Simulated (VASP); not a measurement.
# Sn16S15 (a cell with a defect) in VASP: single point with PBE

Aim: the single point of Sn16S15 (a cell with a defect) with PBE.

All numbers are computed with VASP 6.6.1; they aren't measurements. Logs are shortened: lines on timing, memory, paths and dates and some standing lists are left out, and cuts for length are marked.

### Step 1. The cell of the first run

The cell holds a defect, 31 atoms: a = 8.913 Å, b = 9.196 Å, c = 11.447 Å, α = 90.00°, β = 90.00°, γ = 118.99°.

### Step 2. Single point, PBE, collinear spin (atoms taken out, then relaxed in part)

INCAR

```
SYSTEM = Sn16S15
  PREC = Accurate
  ENCUT = 520
  EDIFF = 1E-7
  ISMEAR = 0
  SIGMA = 0.01
  LREAL = Auto
  LASPH = .True.
  NELM = 150
  ALGO = Normal
  ISIF = 2
  LWAVE = .False.
  LCHARG = .False.
  ISPIN = 2
  MAGMOM = 0 0 0 0 0 0.333 0.333 0 0 0 0 0 0.333 0 0 0 0 0 0 0 0 0 0 0 0 0 0 0 0 0 0
  LORBIT = 11
  GGA = PE
  NBANDS = 182
  NELECT = 313.0
  LUSENCCL = .False.
```

KPOINTS

```
Automatic mesh
0
Gamma
  2 2 2
  0 0 0
```

POSCAR

```
Sn16S15
1.0
    0.0000000000      0.0000000000      8.9131336663
    0.0000000000     -8.0445142071     -4.4565668332
   11.4474433243      0.0000000000      0.0000000000
Sn S
16 15
Direct
    0.3687804856      0.3736623961      0.6299665629
    0.8665466144      0.3740682174      0.6239347926
    0.1138343689      0.8721318240      0.6218016530
    0.6156771547      0.8752733992      0.6222304975
    0.3840204609      0.1249650575      0.3811608986
    0.8734059635      0.1254836689      0.3734422024
    0.1230931909      0.6194125473      0.3734091072
    0.6323946847      0.6222431723      0.3810274637
    0.4963380753      0.1170300481      0.8803683554
    0.9891786067      0.1221591388      0.8757232863
    0.2407705664      0.6255145830      0.8756886762
    0.7530901586      0.6304740757      0.8805051890
    0.2786840203      0.3738504107      0.0833149322
    0.7596019396      0.3739945005      0.1209425838
    0.0019128880      0.8733604410      0.1233367004
    0.5024220111      0.8744491146      0.1229448391
    0.7068564237      0.3737876002      0.3511737174
    0.9473512644      0.8693408241      0.3546554472
    0.4527782204      0.8783491731      0.3545636586
    0.5429210894      0.1253216308      0.6522553422
    0.0480715313      0.1265429805      0.6501292964
    0.2957162830      0.6210561026      0.6501293902
    0.7910385878      0.6224651026      0.6522983451
    0.3243790101      0.1227613621      0.1522700877
    0.8279114653      0.1221318490      0.1491427163
    0.0797737688      0.6257638234      0.1494613409
    0.5753333470      0.6248539417      0.1520416109
    0.4265591518      0.3737730488      0.8627129082
    0.9192714133      0.3739881842      0.8515992335
    0.1707098301      0.8731584307      0.8509261631
    0.6710390932      0.8743844294      0.8512085502
```

Potentials or basis: VASP PAW PBE potentials, release 64 (Sn_d, S).

Command:

```bash
$ cat potpaw_PBE.64/Sn_d/POTCAR potpaw_PBE.64/S/POTCAR > POTCAR
$ mpirun -np 1 vasp_std > vasp.out
```

OUTCAR:

```text
SYSTEM = Sn16S15
   PREC = Accurate
   ENCUT = 520
   EDIFF = 1E-7
   ISMEAR = 0
   LREAL = Auto
   LASPH = .True.
   NELM = 150
   ISIF = 2
   ISPIN = 2
   LORBIT = 11
   GGA = PE
   NELECT = 313.0

 ion  position               nearest neighbor table
   1  0.369  0.374  0.630-  22 2.66  21 2.66  28 2.71   8 3.70   5 3.70
   2  0.867  0.374  0.624-  29 2.65  20 2.70  23 2.70   7 3.68   6 3.69
   3  0.114  0.872  0.622-  30 2.67  21 2.69  23 2.70   5 3.66   7 3.70
   4  0.616  0.875  0.622-  31 2.67  22 2.69  20 2.70   8 3.66   6 3.68
   5  0.384  0.125  0.381-  19 2.64  24 2.67  17 2.69   3 3.66   1 3.70
   6  0.873  0.125  0.373-  25 2.60  18 2.74   4 3.68   2 3.69
   7  0.123  0.619  0.373-  26 2.60  19 2.75   2 3.68   3 3.70
   8  0.632  0.622  0.381-  18 2.64  27 2.67  17 2.69   4 3.66   1 3.70
   9  0.496  0.117  0.880-  20 2.64  30 2.69  28 2.73  16 3.58  14 3.65
  10  0.989  0.122  0.876-  21 2.63  31 2.66  29 2.69  13 3.45  15 3.68
  11  0.241  0.626  0.876-  22 2.63  30 2.65  29 2.69  13 3.45  16 3.68
  12  0.753  0.630  0.881-  23 2.64  31 2.70  28 2.73  15 3.58  14 3.64
  13  0.279  0.374  0.083-  27 2.65  24 2.65  28 2.85  10 3.45  11 3.45
  14  0.760  0.374  0.121-  17 2.68  25 2.68  26 2.68  12 3.64   9 3.65
  15  0.002  0.873  0.123-  18 2.69  24 2.69  26 2.70  12 3.58  10 3.68
  16  0.502  0.874  0.123-  19 2.69  27 2.69  25 2.70   9 3.58  11 3.68
  17  0.707  0.374  0.351-  14 2.68   8 2.69   5 2.69
  18  0.947  0.869  0.355-   8 2.64  15 2.69   6 2.74
  19  0.453  0.878  0.355-   5 2.64  16 2.69   7 2.75
  20  0.543  0.125  0.652-   9 2.64   2 2.70   4 2.70
  21  0.048  0.127  0.650-  10 2.63   1 2.66   3 2.69
  22  0.296  0.621  0.650-  11 2.63   1 2.66   4 2.69
  23  0.791  0.622  0.652-  12 2.64   2 2.70   3 2.70
  24  0.324  0.123  0.152-  13 2.65   5 2.67  15 2.69
  25  0.828  0.122  0.149-   6 2.60  14 2.68  16 2.70
  26  0.080  0.626  0.149-   7 2.60  14 2.68  15 2.70
  27  0.575  0.625  0.152-  13 2.65   8 2.67  16 2.69
  28  0.427  0.374  0.863-   1 2.71   9 2.73  12 2.73  13 2.85
  29  0.919  0.374  0.852-   2 2.65  11 2.69  10 2.69
  30  0.171  0.873  0.851-  11 2.65   3 2.67   9 2.69
  31  0.671  0.874  0.851-  10 2.66   4 2.67  12 2.70

  LATTYP: Found a base centered orthorhombic cell.
 ALAT       =     8.9131336663
 B/A-ratio  =     1.8050922399
 C/A-ratio  =     1.2843343041

  Lattice vectors:

 A1 = (   0.0000000000,   8.0445142071,   4.4565668332)
 A2 = (   0.0000000000,  -8.0445142071,   4.4565668331)
 A3 = (  11.4474433243,   0.0000000000,   0.0000000000)

Analysis of symmetry for initial positions (statically):
=====================================================================
 Subroutine PRICEL returns:
 Original cell was already a primitive cell.

 Routine SETGRP: Setting up the symmetry group for a
 base centered orthorhombic supercell.

 Subroutine GETGRP returns: Found  1 space group operations
 (whereof  1 operations were pure point group operations)
 out of a pool of  8 trial point group operations.

The static configuration has the point symmetry C_1 .

Analysis of symmetry for dynamics (positions and initial velocities):
=====================================================================
 Subroutine PRICEL returns:
 Original cell was already a primitive cell.

 Routine SETGRP: Setting up the symmetry group for a
 base centered orthorhombic supercell.

 Subroutine GETGRP returns: Found  1 space group operations
 (whereof  1 operations were pure point group operations)
 out of a pool of  8 trial point group operations.

The dynamic configuration has the point symmetry C_1 .

Analysis of structural, dynamic, and magnetic symmetry:
=====================================================================
 Subroutine PRICEL returns:
 Original cell was already a primitive cell.

 Routine SETGRP: Setting up the symmetry group for a
 base centered orthorhombic supercell.

 Subroutine GETGRP returns: Found  1 space group operations
 (whereof  1 operations were pure point group operations)
 out of a pool of  8 trial point group operations.

The overall configuration has the point symmetry C_1 .

 Subroutine INISYM returns: Found  1 space group operations
 (whereof  1 operations are pure point group operations),
 and found     1 'primitive' translations

[... 107 lines left out ...]
 Following reciprocal coordinates:
            Coordinates               Weight
  0.000000  0.000000  0.000000      1.000000
  0.500000  0.000000  0.000000      1.000000
  0.500000  0.500000  0.000000      1.000000
  0.000000  0.500000  0.000000      1.000000
  0.000000  0.000000  0.500000      1.000000
  0.500000  0.000000  0.500000      1.000000
  0.500000  0.500000  0.500000      1.000000
  0.000000  0.500000  0.500000      1.000000
   k-points           NKPTS =      8   k-points in BZ     NKDIM =      8   number of bands    NBANDS=    182
   number of dos      NEDOS =    301   number of ions     NIONS =     31
   total plane-waves  NPLWV = 441000
   dimension x,y,z NGX =    70 NGY =   70 NGZ =   90
   dimension x,y,z NGXF=   140 NGYF=  140 NGZF=  180
   ions per type =              16  15
   NGX,Y,Z   is equivalent  to a cutoff of  13.06, 12.65, 13.07 a.u.
   NGXF,Y,Z  is equivalent  to a cutoff of  26.11, 25.31, 26.14 a.u.
 SYSTEM =  Sn16S15
   PREC   = accura    normal or accurate (medium, high low for compatibility)
   ISTART =      0    job   : 0-new  1-cont  2-samecut
   ICHARG =      2    charge: 1-file 2-atom 10-const
   ISPIN  =      2    spin polarized calculation?
   LNONCOLLINEAR =      F non collinear calculations
   LSORBIT =      F    spin-orbit coupling
   LASPH  =      T    aspherical Exc in radial PAW
   ENCUT  =  520.0 eV  38.22 Ry    6.18 a.u.  16.57 17.10 21.28*2*pi/ulx,y,z
   NELM   =    150;   NELMIN=  2; NELMDL= -5     # of ELM steps
   EDIFF  = 0.1E-06   stopping-criterion for ELM
   LREAL  =      T    real-space projection
   EDIFFG = 0.1E-05   stopping-criterion for IOM
   NSW    =      0    number of steps for IOM
   IBRION =     -1    ionic relax: 0-MD 1-quasi-New 2-CG
   NFREE  =      0    steps in history (QN), initial steepest desc. (CG)
   ISIF   =      2    stress and relaxation
   ISYM   =      2    0-nonsym 1-usesym 2-fastsym
   POTIM  = 0.5000    time-step for ionic-motion
   TEBEG  =    0.0;   TEEND  =   0.0 temperature during run
   PSTRESS=    0.0 pullay stress
   NELECT =     313.0000    total number of electrons
   NUPDOWN=      -1.0000    fix difference up-down
   EMIN   =  10.00;   EMAX   =-10.00  energy-range for DOS
   EFERMI =   0.00;   METHOD = LEGACY
   ISMEAR =     0;   SIGMA  =   0.01  broadening in eV -4-tet -1-fermi 0-gaus
   EFERMI_NEDOS =   21; number of points for ismear=-14 and -15
   IALGO  =     38    algorithm
   IMIX   =      4    mixing-type and parameters
     AMIX     =   0.40;   BMIX     =  1.00
     AMIX_MAG =   1.60;   BMIX_MAG =  1.00
  volume/ion in A,a.u.               =      26.48       178.68
  Fermi-wavevector in a.u.,A,eV,Ry     =   1.187162  2.243411 19.175424  1.409354
  Thomas-Fermi vector in A             =   2.323319
   LORBIT       =     11    0 simple, 1 ext, 2 COOP (PROOUT), +10 PAW based schemes
   GGA     = PE    functional components
   LHFCALC =     F    Hartree Fock is set to
   AEXX    =    0.0000 exact exchange contribution
   IVDW    =     0    specifies the selected vdW correction
   LEPSILON=     F    determine dielectric tensor
   LRPA    =     F    only Hartree local field effects (RPA)
 spin polarized calculation
 Gauss-broadening in eV      SIGMA  =   0.01
  energy-cutoff  :      520.00
  volume of cell :      820.80
 maximum number of plane-waves:     22124
 NGX is ok and might be reduce to    70

 number of electron     313.0000006 magnetization       0.0000506

 number of electron     313.0000006 magnetization      -0.0000611

 Free energy of the ion-electron system (eV)
  ---------------------------------------------------
  ext. energy  EPLUGINS =         0.00000000
  ---------------------------------------------------
  free energy    TOTEN  =      -141.28605327 eV

  energy without entropy =     -141.28605327  energy(sigma->0) =     -141.28605327

 E-fermi :   5.9445     XC(G=0):  -9.3952

 val. band max:        5.8815359184   @ k =   0.0000   0.0000   0.5000
 cond. band min:       6.0510689503   @ k =   0.5000   0.5000   0.5000
 fundamental gap:      0.1695330319
 Fermi energy:         5.9445098245

 spin component 1

 k-point     1 :       0.0000    0.0000    0.0000
  band No.  band energies     occupation
      1     -16.0582      1.00000
      2     -16.0354      1.00000
      3     -16.0230      1.00000
      4     -16.0155      1.00000
      5     -16.0044      1.00000
      6     -16.0012      1.00000
[... 1357 lines left out ...]
    167       7.7569      0.00000
    168       7.8228      0.00000
 Fermi energy:         5.9445098245

 spin component 2

 k-point     1 :       0.0000    0.0000    0.0000
  band No.  band energies     occupation
      1     -16.0582      1.00000
      2     -16.0354      1.00000
      3     -16.0230      1.00000
      4     -16.0155      1.00000
      5     -16.0045      1.00000
      6     -16.0013      1.00000
[... 1357 lines left out ...]
    167       7.7569      0.00000
    168       7.8228      0.00000
 [bands above 168 left out]

------------------------ aborting loop because EDIFF is reached ----------------------------------------

  FORCE on cell =-STRESS in cart. coord.  units (eV):
  Direction    XX          YY          ZZ          XY          YZ          ZX
  --------------------------------------------------------------------------------------
  -------------------------------------------------------------------------------------
  Total       -9.3687563    -13.5999156    -11.0644415     -0.0186219      0.0320462     -0.0174383
  in kB      -18.2874764    -26.5465478    -21.5973933     -0.0363492      0.0625531     -0.0340389
  external PRESSURE =     -22.1438058 kB  Pullay stress =       0.0000000 kB

 VOLUME and BASIS-vectors are now :
 -----------------------------------------------------------------------------
  energy-cutoff  :      520.00
  volume of cell :      820.80
      direct lattice vectors                 reciprocal lattice vectors
     0.000000000  0.000000000  8.913133666     0.000000000 -0.062154157  0.112193987
     0.000000000 -8.044514207 -4.456566833     0.000000000 -0.124308314  0.000000000
    11.447443324  0.000000000  0.000000000     0.087355750  0.000000000 -0.000000000

 POSITION                                       TOTAL-FORCE (eV/Angst)
 -----------------------------------------------------------------------------------
      7.21151     -3.00593      1.62174        -0.003148     -0.006042      0.016375
      7.14246     -3.00920      6.05659        -0.014140      0.016451      0.004087
      7.11804     -7.01588     -2.87209        -0.007550      0.009418     -0.002820
      7.12295     -7.04115      1.58690        -0.006542     -0.011139      0.003701
      4.36332     -1.00528      2.86591        -0.008420     -0.001162     -0.003581
      4.27496     -1.00946      7.22556         0.000240      0.002856      0.002605
[... 23 lines left out ...]
      9.74093     -7.02414     -2.36973         0.001764      0.002198     -0.008173
      9.74416     -7.03400      2.08431         0.004225     -0.007897      0.001233
 -----------------------------------------------------------------------------------
    total drift:                               -0.007295      0.025512     -0.005020

  FREE ENERGIE OF THE ION-ELECTRON SYSTEM (eV)
  ---------------------------------------------------
  free  energy   TOTEN  =      -141.2860532733 eV

  energy  without entropy=     -141.2860532733  energy(sigma->0) =     -141.28605327

 total charge

# of ion       s       p       d       tot
------------------------------------------
    1        1.349   0.710   9.995  12.055
    2        1.352   0.707   9.997  12.057
    3        1.349   0.706   9.995  12.051
    4        1.348   0.708   9.996  12.052
    5        1.339   0.726   9.996  12.061
    6        1.351   0.687   9.979  12.018
[... 23 lines left out ...]
   30        1.354   2.327   0.000   3.681
   31        1.354   2.327   0.000   3.681
--------------------------------------------------
tot         41.850  46.253 159.911 248.014

 magnetization (x)

# of ion       s       p       d       tot
------------------------------------------
    1        0.000   0.000   0.000   0.000
    2        0.000   0.000   0.000   0.000
    3        0.000   0.000  -0.000   0.000
    4        0.000   0.000   0.000   0.000
    5        0.000  -0.000   0.000   0.000
    6       -0.000   0.000   0.000  -0.000
[... 23 lines left out ...]
   30        0.000   0.000   0.000   0.000
   31        0.000   0.000   0.000   0.000
--------------------------------------------------
tot          0.000   0.000   0.000   0.000
```

Wall time 9.8 min (1 × NVIDIA H100 80GB with 1 thread of AMD EPYC 7R13 (Zen 3), shared host); peak memory 2.7 GiB.

What came out:

```yaml
Free_energy: -141.2861 eV
Largest_force: 0.022 eV/Å
Net_moment: 0.00 μB per cell
Valence_electrons_inside_the_program's_atomic_spheres: Sn 12.05, 12.06, 12.02, 12.08, 12.04 (each value once); S 3.68, 3.67 (each value once)
```

Forces in eV/Å, atoms in the order of the input:
```
Sn  -0.003 -0.006  0.016
Sn  -0.014  0.016  0.004
Sn  -0.008  0.009 -0.003
Sn  -0.007 -0.011  0.004
Sn  -0.008 -0.001 -0.004
Sn   0.000  0.003  0.003
Sn  -0.009  0.000 -0.012
Sn  -0.006 -0.003 -0.007
Sn  -0.001  0.007  0.014
Sn   0.005 -0.006 -0.004
Sn   0.004  0.000  0.000
Sn  -0.001  0.001  0.007
Sn   0.006 -0.007 -0.007
Sn   0.000  0.007 -0.012
Sn   0.012  0.001  0.005
Sn   0.015  0.006  0.003
S   -0.005 -0.005  0.006
S   -0.006  0.001  0.004
S   -0.005 -0.006  0.005
S   -0.004  0.001 -0.009
S    0.003  0.000 -0.003
S    0.003 -0.003 -0.009
S    0.001  0.000 -0.004
S    0.001  0.002  0.004
S    0.012  0.003  0.003
S    0.011 -0.001  0.006
S    0.002 -0.006  0.004
S   -0.007  0.001 -0.006
S    0.001  0.004 -0.002
S    0.002  0.002 -0.008
S    0.004 -0.008  0.001
```

Caveat: the k points lie up to 0.40 Å⁻¹ apart; the cell carries a net charge on a neutralising background, which shifts energy and pressure; the cell differs from its parent crystal (atoms taken out, then relaxed in part); the cell is charged against a uniform background, so pressure and absolute levels hang on convention; spin-orbit coupling is left out, which moves the levels of the heavy elements.
